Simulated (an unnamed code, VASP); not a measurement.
# One calculation of EuH4, two programs

```
Eu H
1.0
    -2.04611    2.04611    3.39963
     2.04611   -2.04611    3.39963
     2.04611    2.04611   -3.39963
Eu H
1 4
Direct
  0.00000 0.00000 0.00000
  0.66607 0.66607 0.00000
  0.50000 0.00000 0.50000
  0.00000 0.50000 0.50000
  0.33393 0.33393 0.00000
```

Change from the starting cell: species swapped into the PbF4 type (I4/mmm, No. 139).

Alike in both runs: functional PBE; k mesh 6 × 6 × 6; occupations gaussian, width 0.1 eV; collinear spin.

The unnamed code relaxed the structure, and its values are those at the end. VASP's run is a single point on that final structure, the one shown.

|  | VASP | unnamed code |
| --- | --- | --- |
| version | VASP 6.6.1 | unnamed code |
| potentials or method | VASP PAW PBE potentials, release 64 (Eu, H) | scalar-relativistic, plane waves, PAW |
| plane-wave cutoff (eV) | 520 | 420 |
| valence electrons in the cell | 21 | 21 |

The unnamed code gave:

```
gap on the k mesh at the Fermi level (eV)                     : none
pressure (GPa)                                                : -0.1
rms of the force components (eV/Å)                            : 0.005
net moment per atom (μB)                                      : 1.27
size of the moment on the site where the two differ most (μB) : 6.01
```

Question: Estimate VASP's values.

Answer: gap on the k mesh at the Fermi level (eV): none; pressure (GPa): -0.2; rms of the force components (eV/Å): 0.004; net moment per atom (μB): 1.27; size of the moment on the site where the two differ most (μB): 6.22.

Site moments also hang on the region over which each program counts them. A gap of «none» marks a metal or a gap that the smearing closes. The functional is the same, so the differences come from potentials, cutoffs and numerics.

The k mesh is coarse, so the values compare programs but aren't converged. Spin-orbit coupling is off throughout.

Time and hardware:

- unnamed code: 17 s of wall time on 1 thread of an Intel Xeon 6975P-C (Granite Rapids), started by `dft run input.yaml --threads 1 --pin off --max-ram 2560MiB --backend cpu --events-out ev --progress --plain --runs-dir out`.

Each run was timed once on a shared host, so it is rough. The unnamed code's time covers its whole relaxation, of 6 steps. The unnamed code was a development build. These times show the scale of the cost.
